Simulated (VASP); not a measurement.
# Mg5ZnO6 (an interface model) in VASP: settings compared

Aim: see how the results for Mg5ZnO6 (an interface model) move with the level of theory and the settings. Levels: PBEsol, r2SCAN. Tasks: single point.

Program: VASP 6.6.1. These are calculated values, not measurements. Logs are shortened: lines on timing, memory, paths and dates and some standing lists are left out, and cuts for length are marked.

## 1. The cell of the first run

The cell holds layers of an interface, 12 atoms: a = 3.016 Å, b = 3.016 Å, c = 12.573 Å, α = 90.00°, β = 90.00°, γ = 90.00°.

## 2. Single point, PBEsol

Contents of INCAR:

```
  ALGO = Normal
  EDIFF = 1E-6
  ENCUT = 520
  GGA = PS
  GGA_COMPAT = F
  ISIF = 2
  ISMEAR = -1
  LASPH = T
  LCHARG = F
  LREAL = F
  LWAVE = F
  NBANDS = 41
  NELM = 120
  PREC = Accurate
  SIGMA = 0.05
```

Contents of KPOINTS:

```
k-points
0
Gamma
  6 6 1
```

Contents of POSCAR:

```
Mg5ZnO6
1.0
    2.1325600000      2.1325600000      0.0000000000
   -2.1325600000      2.1325600000      0.0000000000
    0.0000000000      0.0000000000     12.5734760000
O Mg Zn
6 5 1
Direct
    0.5000000000      0.5000000000      0.0000000000
    0.5000000000      0.5000000000      0.3321570000
    0.5000000000      0.5000000000      0.6643140000
    0.0000000000      0.0000000000      0.1660780000
    0.0000000000      0.0000000000      0.4982350000
    0.0000000000      0.0000000000      0.8303920000
    0.0000000000      0.0000000000      0.0000000000
    0.0000000000      0.0000000000      0.3321570000
    0.0000000000      0.0000000000      0.6643140000
    0.5000000000      0.5000000000      0.1660780000
    0.5000000000      0.5000000000      0.4982350000
    0.5000000000      0.5000000000      0.8303920000
```

Potentials or basis: VASP PAW PBE potentials, release 64 (O, Mg, Zn).

Started as:

```console
$ cat potpaw_PBE.64/O/POTCAR potpaw_PBE.64/Mg/POTCAR potpaw_PBE.64/Zn/POTCAR > POTCAR
$ mpirun -np 1 vasp_std > vasp.out
```

OUTCAR:

```text
EDIFF = 1E-6
   ENCUT = 520
   GGA = PS
   ISIF = 2
   ISMEAR = -1
   LASPH = T
   LREAL = F
   NELM = 120
   PREC = Accurate

 ion  position               nearest neighbor table
   1  0.500  0.500  0.000-  10 2.09   7 2.13   7 2.13   7 2.13   7 2.13  12 2.13
   2  0.500  0.500  0.332-  11 2.09  10 2.09   8 2.13   8 2.13   8 2.13   8 2.13
   3  0.500  0.500  0.664-  12 2.09  11 2.09   9 2.13   9 2.13   9 2.13   9 2.13
   4  0.000  0.000  0.166-   7 2.09   8 2.09  10 2.13  10 2.13  10 2.13  10 2.13
   5  0.000  0.000  0.498-   8 2.09   9 2.09  11 2.13  11 2.13  11 2.13  11 2.13
   6  0.000  0.000  0.830-   9 2.09  12 2.13  12 2.13  12 2.13  12 2.13   7 2.13
   7  0.000  0.000  0.000-   4 2.09   1 2.13   1 2.13   1 2.13   1 2.13   6 2.13  10 2.98  10 2.98
                            10 2.98  10 2.98  12 3.02  12 3.02  12 3.02  12 3.02
   8  0.000  0.000  0.332-   5 2.09   4 2.09   2 2.13   2 2.13   2 2.13   2 2.13  11 2.98  11 2.98
                            11 2.98  11 2.98  10 2.98  10 2.98  10 2.98  10 2.98
   9  0.000  0.000  0.664-   6 2.09   5 2.09   3 2.13   3 2.13   3 2.13   3 2.13  12 2.98  12 2.98
                            12 2.98  12 2.98  11 2.98  11 2.98  11 2.98  11 2.98
  10  0.500  0.500  0.166-   1 2.09   2 2.09   4 2.13   4 2.13   4 2.13   4 2.13   7 2.98   7 2.98
                             7 2.98   7 2.98   8 2.98   8 2.98   8 2.98   8 2.98
  11  0.500  0.500  0.498-   2 2.09   3 2.09   5 2.13   5 2.13   5 2.13   5 2.13   8 2.98   8 2.98
                             8 2.98   8 2.98   9 2.98   9 2.98   9 2.98   9 2.98
  12  0.500  0.500  0.830-   3 2.09   6 2.13   6 2.13   6 2.13   6 2.13   1 2.13   9 2.98   9 2.98
                             9 2.98   9 2.98   7 3.02   7 3.02   7 3.02   7 3.02

  LATTYP: Found a simple tetragonal cell.
 ALAT       =     3.0158952746
 C/A-ratio  =     4.1690691670

  Lattice vectors:

 A1 = (   2.1325600000,   2.1325600000,   0.0000000000)
 A2 = (  -2.1325600000,   2.1325600000,   0.0000000000)
 A3 = (   0.0000000000,   0.0000000000,  12.5734760000)

Analysis of symmetry for initial positions (statically):
=====================================================================
 Subroutine PRICEL returns:
 Original cell was already a primitive cell.

 Routine SETGRP: Setting up the symmetry group for a
 simple tetragonal supercell.

 Subroutine GETGRP returns: Found  8 space group operations
 (whereof  8 operations were pure point group operations)
 out of a pool of 16 trial point group operations.

The static configuration has the point symmetry C_4v.

Analysis of symmetry for dynamics (positions and initial velocities):
=====================================================================
 Subroutine PRICEL returns:
 Original cell was already a primitive cell.

 Routine SETGRP: Setting up the symmetry group for a
 simple tetragonal supercell.

[... 126 lines left out ...]
   IALGO  =     38    algorithm
   IMIX   =      4    mixing-type and parameters
     AMIX     =   0.40;   BMIX     =  1.00
     AMIX_MAG =   1.60;   BMIX_MAG =  1.00
  volume/ion in A,a.u.               =       9.53        64.31
  Fermi-wavevector in a.u.,A,eV,Ry     =   1.305534  2.467102 23.190031  1.704419
  Thomas-Fermi vector in A             =   2.436397
   LORBIT       =      0    0 simple, 1 ext, 2 COOP (PROOUT), +10 PAW based schemes
   GGA     = PS    functional components
   LHFCALC =     F    Hartree Fock is set to
   AEXX    =    0.0000 exact exchange contribution
   IVDW    =     0    specifies the selected vdW correction
   LEPSILON=     F    determine dielectric tensor
   LRPA    =     F    only Hartree local field effects (RPA)
 non-spin polarized calculation
  energy-cutoff  :      520.00
  volume of cell :      114.36
 maximum number of plane-waves:      3095
 NGX is ok and might be reduce to    24

 number of electron      58.0000027 magnetization

 Free energy of the ion-electron system (eV)
  ---------------------------------------------------
  ext. energy  EPLUGINS =         0.00000000
  ---------------------------------------------------
  free energy    TOTEN  =       -72.04031805 eV

  energy without entropy =      -72.04031805  energy(sigma->0) =      -72.04031805

 E-fermi :   4.8287     XC(G=0): -11.4608

 val. band max:        3.7712820850   @ k =   0.5000   0.0000   0.0000
 cond. band min:       6.4113506331   @ k =   0.0000   0.0000   0.0000
 fundamental gap:      2.6400685482
 Fermi energy:         4.8286837292

 k-point     1 :       0.0000    0.0000    0.0000
  band No.  band energies     occupation
      1     -14.4993      2.00000
      2     -14.1389      2.00000
      3     -14.0459      2.00000
      4     -13.3494      2.00000
      5     -13.2646      2.00000
      6     -12.9010      2.00000
[... 429 lines left out ...]
     40      13.8418      0.00000
     41      13.9146      0.00000

------------------------ aborting loop because EDIFF is reached ----------------------------------------

  FORCE on cell =-STRESS in cart. coord.  units (eV):
  Direction    XX          YY          ZZ          XY          YZ          ZX
  --------------------------------------------------------------------------------------
  -------------------------------------------------------------------------------------
  Total       -2.1425587     -2.1425587      0.0660311      0.0000000     -0.0000000      0.0000000
  in kB      -30.0161816    -30.0161816      0.9250629      0.0000000     -0.0000000      0.0000000
  external PRESSURE =     -19.7024334 kB  Pullay stress =       0.0000000 kB

 VOLUME and BASIS-vectors are now :
 -----------------------------------------------------------------------------
  energy-cutoff  :      520.00
  volume of cell :      114.36
      direct lattice vectors                 reciprocal lattice vectors
     2.132560000  2.132560000  0.000000000     0.234459992  0.234459992  0.000000000
    -2.132560000  2.132560000  0.000000000    -0.234459992  0.234459992  0.000000000
     0.000000000  0.000000000 12.573476000     0.000000000  0.000000000  0.079532502

 POSITION                                       TOTAL-FORCE (eV/Angst)
 -----------------------------------------------------------------------------------
      0.00000      2.13256      0.00000         0.000000      0.000000      0.203421
      0.00000      2.13256      4.17637        -0.000000     -0.000000      0.008491
      0.00000      2.13256      8.35274        -0.000000     -0.000000     -0.401277
      0.00000      0.00000      2.08818        -0.000000     -0.000000      0.024924
      0.00000      0.00000      6.26455        -0.000000      0.000000     -0.008895
      0.00000      0.00000     10.44091        -0.000000     -0.000000      0.176304
      0.00000      0.00000      0.00000        -0.000000     -0.000000     -0.447192
      0.00000      0.00000      4.17637        -0.000000     -0.000000     -0.008674
      0.00000      0.00000      8.35274        -0.000000     -0.000000      0.289426
      0.00000      2.13256      2.08818        -0.000000     -0.000000      0.013412
      0.00000      2.13256      6.26455         0.000000      0.000000     -0.029938
      0.00000      2.13256     10.44091        -0.000000     -0.000000      0.179997
 -----------------------------------------------------------------------------------
    total drift:                                0.000000     -0.000000     -0.000359

  FREE ENERGIE OF THE ION-ELECTRON SYSTEM (eV)
  ---------------------------------------------------
  free  energy   TOTEN  =       -72.0403180482 eV

  energy  without entropy=      -72.0403180481  energy(sigma->0) =      -72.04031805
```

stdout:

```text
POSCAR found type information on POSCAR O MgZn
 POSCAR found :  3 types and      12 ions
 scaLAPACK will be used
 -----------------------------------------------------------------------------
|                                                                             |
|                                                                             |
|     You enforced a specific xc type in the INCAR file but a different       |
|     I HOPE YOU KNOW WHAT YOU ARE DOING!                                     |
|                                                                             |
 -----------------------------------------------------------------------------

 LDA part: xc-table for (Slater+PW92), standard interpolation
 POSCAR, INCAR and KPOINTS ok, starting setup
 FFT: planning ... GRIDC
 FFT: planning ... GRID_SOFT
 FFT: planning ... GRID
 WAVECAR not read
 entering main loop
```

Run time: 64 s. Hardware: 1 thread of Intel Xeon 8481C, shared host; peak memory 0.23 GiB.

What came out:

```yaml
Free_energy: -72.0403 eV
Pressure: -2.0 GPa
Largest_force: 0.447 eV/Å
Band_gap_on_the_k_mesh: 2.64 eV (least direct gap 3.72 eV)
```

Forces on the atoms (eV/Å):
```
O    0.000  0.000  0.203
O    0.000  0.000  0.008
O    0.000  0.000 -0.401
O    0.000  0.000  0.025
O    0.000  0.000 -0.009
O    0.000  0.000  0.176
Mg   0.000  0.000 -0.447
Mg   0.000  0.000 -0.009
Mg   0.000  0.000  0.289
Mg   0.000  0.000  0.013
Mg   0.000  0.000 -0.030
Zn   0.000  0.000  0.180
```

Stress tensor (GPa, compression positive):
```
-3.00  0.00  0.00
 0.00 -3.00  0.00
 0.00  0.00  0.09
```

Caveat: the k points lie up to 0.50 Å⁻¹ apart; the PAW data sets were made with another functional, which shifts forces and pressure a little.

## 3. Single point, r2SCAN

Contents of POSCAR:

```
Mg5ZnO6
1.0
    2.1325600000      2.1325600000      0.0000000000
   -2.1325600000      2.1325600000      0.0000000000
    0.0000000000      0.0000000000     12.5816830000
O Mg Zn
6 5 1
Direct
    0.5000000000      0.5000000000      0.9999420000
    0.5000000000      0.5000000000      0.3318660000
    0.5000000000      0.5000000000      0.6637990000
    0.0000000000      0.0000000000      0.1654070000
    0.0000000000      0.0000000000      0.4983330000
    0.0000000000      0.0000000000      0.8318690000
    0.0000000000      0.0000000000      0.9977900000
    0.0000000000      0.0000000000      0.3318580000
    0.0000000000      0.0000000000      0.6659180000
    0.5000000000      0.5000000000      0.1657880000
    0.5000000000      0.5000000000      0.4979250000
    0.5000000000      0.5000000000      0.8318570000
```

Contents of INCAR.step1:

```
PREC = Accurate
ENCUT = 580
ISMEAR = -1
SIGMA = 0.05
LREAL = False
LASPH = True
NELM = 120
NBANDS = 41
GGA = PE
ALGO = Normal
EDIFF = 1E-5
LWAVE = True
LCHARG = False
GGA_COMPAT = False
```

Contents of INCAR.step2:

```
PREC = Accurate
ENCUT = 580
EDIFF = 1E-6
ISMEAR = -1
SIGMA = 0.05
LREAL = False
LASPH = True
NELM = 120
ALGO = Normal
ISIF = 2
LWAVE = False
LCHARG = False
METAGGA = R2SCAN
LMIXTAU = True
NBANDS = 41
ISTART = 1
GGA_COMPAT = False
```

Contents of KPOINTS:

```
regular mesh
0
Gamma
  4 4 1
```

Potentials or basis: VASP PAW PBE potentials, release 64 (O, Mg, Zn).

Started as:

```console
$ cat potpaw_PBE.64/O/POTCAR potpaw_PBE.64/Mg/POTCAR potpaw_PBE.64/Zn/POTCAR > POTCAR
$ cp INCAR.step1 INCAR
$ mpirun -np 1 vasp_std > vasp.out
$ cp INCAR.step2 INCAR
$ mpirun -np 1 vasp_std > vasp.out
```

Wall time 2.1 min (1 thread of Intel Xeon (Emerald Rapids), shared host); peak memory 0.25 GiB.

Results (log left out):

- Free energy: -98.7144 eV
- Pressure: -3.7 GPa
- Largest force: 0.076 eV/Å
- Band gap on the k mesh: 3.53 eV (least direct gap 4.44 eV)

Forces on the atoms (eV/Å):
```
O    0.000  0.000  0.076
O    0.000  0.000 -0.002
O    0.000  0.000 -0.071
O    0.000  0.000  0.002
O    0.000  0.000  0.007
O    0.000  0.000 -0.002
Mg   0.000  0.000  0.046
Mg   0.000  0.000  0.009
Mg   0.000  0.000 -0.039
Mg   0.000  0.000  0.003
Mg   0.000  0.000  0.002
Zn   0.000  0.000 -0.032
```

Stress tensor (GPa, compression positive):
```
-4.55  0.00  0.00
 0.00 -4.55  0.00
 0.00  0.00 -1.89
```

Levels at points of the mesh, in eV from the valence-band top:
```csv
k point,band 25,band 26,band 27,band 28,band 29,band 30,band 31,band 32,band 33,band 34
"(0.00, 0.00, 0.00)",-1.20,-1.20,-0.99,-0.91,-0.91,3.53,5.72,6.36,8.24,9.13
"(0.50, 0.00, 0.00)",-1.51,-1.50,-1.48,-0.62,0.00,7.19,7.75,7.96,8.17,8.85
"(0.50, 0.50, 0.00)",-2.38,-2.27,-2.21,-2.21,-2.14,6.32,9.53,9.53,9.96,10.48
```

Caveat: the k points lie up to 0.52 Å⁻¹ apart; the PAW data sets were made with another functional, which shifts forces and pressure a little.
